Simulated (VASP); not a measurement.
# Nb2SiO (P6mm) in VASP: single point with PBE

Aim: the single point of Nb2SiO with PBE.

All numbers are computed with VASP 6.6.1; they aren't measurements. Logs are shortened: lines on timing, memory, paths and dates and some standing lists are left out, and cuts for length are marked.

## 1. The cell of the first run

The structure is hexagonal, space group P6mm (No. 183). Conventional cell: a = 4.319 Å, b = 4.319 Å, c = 4.171 Å, α = 90.00°, β = 90.00°, γ = 120.00°. Nb (site symmetry 3m) has 3 Nb at 2.49 Å and 3 Si at 2.78 Å and 3 O at 2.79 Å within 3.3 Å. Within 2.2 Å of Si (site symmetry 6mm) lie 1 O at 1.68 Å. Within 2.2 Å of O (site symmetry 6mm) lie 1 Si at 1.68 Å.

The cell was generated, and may not be a known phase.

## 2. Single point, PBE

Contents of INCAR:

```
ALGO = Normal
EDIFF = 1E-6
ENCUT = 600
GGA = PE
GGA_COMPAT = F
ISIF = 2
ISMEAR = 0
LASPH = T
LCHARG = F
LREAL = F
LWAVE = F
NBANDS = 26
NELM = 120
PREC = Accurate
SIGMA = 0.15
```

Contents of KPOINTS:

```
k-points
0
Gamma
  4 4 4
```

Contents of POSCAR:

```
Nb2SiO
1.0
    4.3191253193      0.0000000000      0.0000000000
   -2.1595626597      3.7404722486      0.0000000000
    0.0000000000      0.0000000000      4.1712175052
Nb Si O
2 1 1
Direct
    0.3333333333      0.6666666667      0.8393547567
    0.6666666667      0.3333333333      0.8393547567
    0.0000000000      0.0000000000      0.5434253209
    0.0000000000      0.0000000000      0.1402862957
```

Potentials or basis: VASP PAW PBE potentials, release 64 (Nb_sv, Si, O).

The run is started by

```
> cat potpaw_PBE.64/Nb_sv/POTCAR potpaw_PBE.64/Si/POTCAR potpaw_PBE.64/O/POTCAR > POTCAR
> mpirun -np 1 vasp_std > vasp.out
```

OUTCAR:

```text
EDIFF = 1E-6
   ENCUT = 600
   GGA = PE
   ISIF = 2
   ISMEAR = 0
   LASPH = T
   LREAL = F
   NELM = 120
   PREC = Accurate

 ion  position               nearest neighbor table
   1  0.333  0.667  0.839-   2 2.49   2 2.49   2 2.49   3 2.78   3 2.78   3 2.78
   2  0.667  0.333  0.839-   1 2.49   1 2.49   1 2.49   3 2.78   3 2.78   3 2.78
   3  0.000  0.000  0.543-   4 1.68   4 2.49   2 2.78   1 2.78   1 2.78   2 2.78   2 2.78   1 2.78

   4  0.000  0.000  0.140-   3 1.68   3 2.49

  LATTYP: Found a hexagonal cell.
 ALAT       =     4.3191253193
 C/A-ratio  =     0.9657551464

  Lattice vectors:

 A1 = (   4.3191253193,   0.0000000000,   0.0000000000)
 A2 = (  -2.1595626597,   3.7404722486,   0.0000000000)
 A3 = (   0.0000000000,   0.0000000000,   4.1712175052)

Analysis of symmetry for initial positions (statically):
=====================================================================
 Subroutine PRICEL returns:
 Original cell was already a primitive cell.

 Routine SETGRP: Setting up the symmetry group for a
 hexagonal supercell.

 Subroutine GETGRP returns: Found 12 space group operations
 (whereof 12 operations were pure point group operations)
 out of a pool of 24 trial point group operations.

The static configuration has the point symmetry C_6v.

Analysis of symmetry for dynamics (positions and initial velocities):
=====================================================================
 Subroutine PRICEL returns:
 Original cell was already a primitive cell.

 Routine SETGRP: Setting up the symmetry group for a
 hexagonal supercell.

 Subroutine GETGRP returns: Found 12 space group operations
 (whereof 12 operations were pure point group operations)
 out of a pool of 24 trial point group operations.

The dynamic configuration has the point symmetry C_6v.

 Subroutine INISYM returns: Found 12 space group operations
 (whereof 12 operations are pure point group operations),
 and found     1 'primitive' translations

----------------------------------------------------------------------------------------

                                     Primitive cell

  volume of cell :      67.3884

  direct lattice vectors                    reciprocal lattice vectors
     4.319125319  0.000000000  0.000000000     0.231528360  0.133672961  0.000000000
    -2.159562660  3.740472249  0.000000000     0.000000000  0.267345921  0.000000000
     0.000000000  0.000000000  4.171217505     0.000000000  0.000000000  0.239738158

  length of vectors
     4.319125319  4.319125319  4.171217505     0.267345921  0.267345921  0.239738158

  position of ions in fractional coordinates (direct lattice)
     0.333333333  0.666666667  0.839354757
     0.666666667  0.333333333  0.839354757
     0.000000000  0.000000000  0.543425321
     0.000000000  0.000000000  0.140286296

  ion indices of the primitive-cell ions
   primitive index   ion index
                 1           1
                 2           2
                 3           3
                 4           4

----------------------------------------------------------------------------------------

 KPOINTS: k-points

Automatic generation of k-mesh.
 Grid dimensions read from file:
 generate k-points for:    4    4    4

 Generating k-lattice:

  Cartesian coordinates                     Fractional coordinates (reciprocal lattice)
     0.057882090  0.033418240  0.000000000     0.250000000  0.000000000  0.000000000
     0.000000000  0.066836480  0.000000000     0.000000000  0.250000000  0.000000000
     0.000000000  0.000000000  0.059934539     0.000000000  0.000000000  0.250000000

  Length of vectors
     0.066836480  0.066836480  0.059934539

  Shift w.r.t. Gamma in fractional coordinates (k-lattice)
     0.000000000  0.000000000  0.000000000

 Subroutine IBZKPT returns following result:
 ===========================================

 Found     12 irreducible k-points:

 Following reciprocal coordinates:
            Coordinates               Weight
  0.000000  0.000000  0.000000      1.000000
  0.250000 -0.000000  0.000000      6.000000
  0.500000 -0.000000  0.000000      3.000000
  0.250000  0.250000  0.000000      6.000000
  0.000000  0.000000  0.250000      2.000000
  0.250000 -0.000000  0.250000     12.000000
  0.500000 -0.000000  0.250000      6.000000
  0.250000  0.250000  0.250000     12.000000
  0.000000  0.000000  0.500000      1.000000
  0.250000 -0.000000  0.500000      6.000000
  0.500000 -0.000000  0.500000      3.000000
  0.250000  0.250000  0.500000      6.000000
   k-points           NKPTS =     12   k-points in BZ     NKDIM =     12   number of bands    NBANDS=     26
   number of dos      NEDOS =    301   number of ions     NIONS =      4
   total plane-waves  NPLWV =  46656
   dimension x,y,z NGX =    36 NGY =   36 NGZ =   36
   dimension x,y,z NGXF=    72 NGYF=   72 NGZF=   72
   ions per type =               2   1   1
   NGX,Y,Z   is equivalent  to a cutoff of  13.86, 13.86, 14.35 a.u.
   NGXF,Y,Z  is equivalent  to a cutoff of  27.71, 27.71, 28.70 a.u.
 SYSTEM =  unknown system
   PREC   = accura    normal or accurate (medium, high low for compatibility)
   ISTART =      0    job   : 0-new  1-cont  2-samecut
   ICHARG =      2    charge: 1-file 2-atom 10-const
   ISPIN  =      1    spin polarized calculation?
   LNONCOLLINEAR =      F non collinear calculations
   LSORBIT =      F    spin-orbit coupling
   LASPH  =      T    aspherical Exc in radial PAW
   ENCUT  =  600.0 eV  44.10 Ry    6.64 a.u.   8.63  8.63  8.33*2*pi/ulx,y,z
   NELM   =    120;   NELMIN=  2; NELMDL= -5     # of ELM steps
   EDIFF  = 0.1E-05   stopping-criterion for ELM
   LREAL  =      F    real-space projection
[... 7 lines left out ...]
   TEBEG  =    0.0;   TEEND  =   0.0 temperature during run
   PSTRESS=    0.0 pullay stress
   NELECT =      36.0000    total number of electrons
   NUPDOWN=      -1.0000    fix difference up-down
   EMIN   =  10.00;   EMAX   =-10.00  energy-range for DOS
   EFERMI =   0.00;   METHOD = LEGACY
   ISMEAR =     0;   SIGMA  =   0.15  broadening in eV -4-tet -1-fermi 0-gaus
   EFERMI_NEDOS =   21; number of points for ismear=-14 and -15
   IALGO  =     38    algorithm
   IMIX   =      4    mixing-type and parameters
     AMIX     =   0.40;   BMIX     =  1.00
     AMIX_MAG =   1.60;   BMIX_MAG =  1.00
  volume/ion in A,a.u.               =      16.85       113.69
  Fermi-wavevector in a.u.,A,eV,Ry     =   1.328354  2.510226 24.007827  1.764526
  Thomas-Fermi vector in A             =   2.457598
   LORBIT       =      0    0 simple, 1 ext, 2 COOP (PROOUT), +10 PAW based schemes
   GGA     = PE    functional components
   LHFCALC =     F    Hartree Fock is set to
   AEXX    =    0.0000 exact exchange contribution
   IVDW    =     0    specifies the selected vdW correction
   LEPSILON=     F    determine dielectric tensor
   LRPA    =     F    only Hartree local field effects (RPA)
 non-spin polarized calculation
 Gauss-broadening in eV      SIGMA  =   0.15
  energy-cutoff  :      600.00
  volume of cell :       67.39
 maximum number of plane-waves:      2284
 NGX is ok and might be reduce to    36
   NGX = 17   NGY = 17   NGZ = 17

 number of electron      35.9999997 magnetization

 Free energy of the ion-electron system (eV)
  ---------------------------------------------------
  ext. energy  EPLUGINS =         0.00000000
  ---------------------------------------------------
  free energy    TOTEN  =       -30.43095519 eV

  energy without entropy =      -30.42388174  energy(sigma->0) =      -30.42741847

 E-fermi :   8.3804     XC(G=0): -10.9961

 val. band max:        8.2160674971   @ k =   0.2500   0.2500   0.5000
 cond. band min:       8.5292843603   @ k =   0.5000  -0.0000   0.2500
 fundamental gap:      0.3132168632
 Fermi energy:         8.3804286339

 k-point     1 :       0.0000    0.0000    0.0000
  band No.  band energies     occupation
      1     -46.4713      2.00000
      2     -45.8098      2.00000
      3     -23.2157      2.00000
      4     -23.2157      2.00000
      5     -22.6033      2.00000
      6     -22.0578      2.00000
[... 18 lines left out ...]
     25      14.3191      0.00000
     26      14.3245      0.00000

 k-point     2 :       0.2500   -0.0000    0.0000
  band No.  band energies     occupation
      1     -46.3906      2.00000
      2     -45.8979      2.00000
      3     -23.3026      2.00000
      4     -23.0464      2.00000
      5     -22.5347      2.00000
      6     -22.1286      2.00000
[... 18 lines left out ...]
     25      13.2354      0.00000
     26      13.8648      0.00000

 k-point     3 :       0.5000   -0.0000    0.0000
  band No.  band energies     occupation
      1     -46.2580      2.00000
      2     -46.0378      2.00000
      3     -23.3808      2.00000
      4     -22.8269      2.00000
      5     -22.4231      2.00000
      6     -22.2425      2.00000
[... 18 lines left out ...]
     25      13.2460      0.00000
     26      15.2292      0.00000

 k-point     4 :       0.2500    0.2500    0.0000
  band No.  band energies     occupation
      1     -46.2580      2.00000
      2     -46.0378      2.00000
      3     -23.4365      2.00000
      4     -22.6838      2.00000
      5     -22.4234      2.00000
      6     -22.2422      2.00000
[... 18 lines left out ...]
     25      14.5606      0.00000
     26      14.9300      0.00000
[... 148 lines left out ...]
      1     -46.3899      2.00000
      2     -45.8973      2.00000
      3     -23.3005      2.00000
      4     -23.0441      2.00000
      5     -22.5571      2.00000
      6     -22.1426      2.00000
[... 18 lines left out ...]
     25      13.3525      0.00000
     26      13.8349      0.00000

 k-point    11 :       0.5000   -0.0000    0.5000
  band No.  band energies     occupation
      1     -46.2573      2.00000
      2     -46.0373      2.00000
      3     -23.3785      2.00000
      4     -22.8235      2.00000
      5     -22.4425      2.00000
      6     -22.2586      2.00000
[... 18 lines left out ...]
     25      12.3818      0.00000
     26      12.8431      0.00000

 k-point    12 :       0.2500    0.2500    0.5000
  band No.  band energies     occupation
      1     -46.2573      2.00000
      2     -46.0372      2.00000
      3     -23.4333      2.00000
      4     -22.6818      2.00000
      5     -22.4430      2.00000
      6     -22.2581      2.00000
[... 18 lines left out ...]
     25      12.3693      0.00000
     26      13.4101      0.00000

------------------------ aborting loop because EDIFF is reached ----------------------------------------

  FORCE on cell =-STRESS in cart. coord.  units (eV):
  Direction    XX          YY          ZZ          XY          YZ          ZX
  --------------------------------------------------------------------------------------
  -------------------------------------------------------------------------------------
  Total       -0.3710039     -0.3710039     -0.0681307      0.0000000     -0.0000000      0.0000000
  in kB       -8.8207192     -8.8207192     -1.6198251      0.0000000     -0.0000000      0.0000000
  external PRESSURE =      -6.4204211 kB  Pullay stress =       0.0000000 kB

 VOLUME and BASIS-vectors are now :
 -----------------------------------------------------------------------------
  energy-cutoff  :      600.00
  volume of cell :       67.39
      direct lattice vectors                 reciprocal lattice vectors
     4.319125319  0.000000000  0.000000000     0.231528360  0.133672961  0.000000000
    -2.159562660  3.740472249  0.000000000     0.000000000  0.267345921  0.000000000
     0.000000000  0.000000000  4.171217505     0.000000000  0.000000000  0.239738158

 POSITION                                       TOTAL-FORCE (eV/Angst)
 -----------------------------------------------------------------------------------
     -0.00000      2.49365      3.50113        -0.000000      0.000000      0.020235
      2.15956      1.24682      3.50113         0.000000     -0.000000      0.020235
      0.00000      0.00000      2.26675         0.000000      0.000000      0.063893
      0.00000      0.00000      0.58516        -0.000000      0.000000     -0.104362
 -----------------------------------------------------------------------------------
    total drift:                               -0.000000     -0.000000     -0.001076

  FREE ENERGIE OF THE ION-ELECTRON SYSTEM (eV)
  ---------------------------------------------------
  free  energy   TOTEN  =       -30.4309551943 eV

  energy  without entropy=      -30.4238817378  energy(sigma->0) =      -30.42741847
```

Wall time 32 s (1 thread of Intel Xeon (Emerald Rapids), shared host); peak memory 0.21 GiB.

Results:

```yaml
Free_energy: -30.4310 eV
Pressure: -0.6 GPa
Largest_force: 0.104 eV/Å
Band_gap_on_the_k_mesh: zero (bands 18 and 19 overlap by 0.68 eV)
```

Forces in eV/Å, atoms in the order of the input:
```
Nb   0.000  0.000  0.020
Nb   0.000  0.000  0.020
Si   0.000  0.000  0.064
O    0.000  0.000 -0.104
```

Stress tensor (GPa, compression positive):
```
-0.88  0.00  0.00
 0.00 -0.88  0.00
 0.00  0.00 -0.16
```

Caveat: the k points lie up to 0.42 Å⁻¹ apart, too coarse for converged energies and pressures of a metal.

The gap in the log of VASP goes by the Fermi energy; the results here count the filled bands.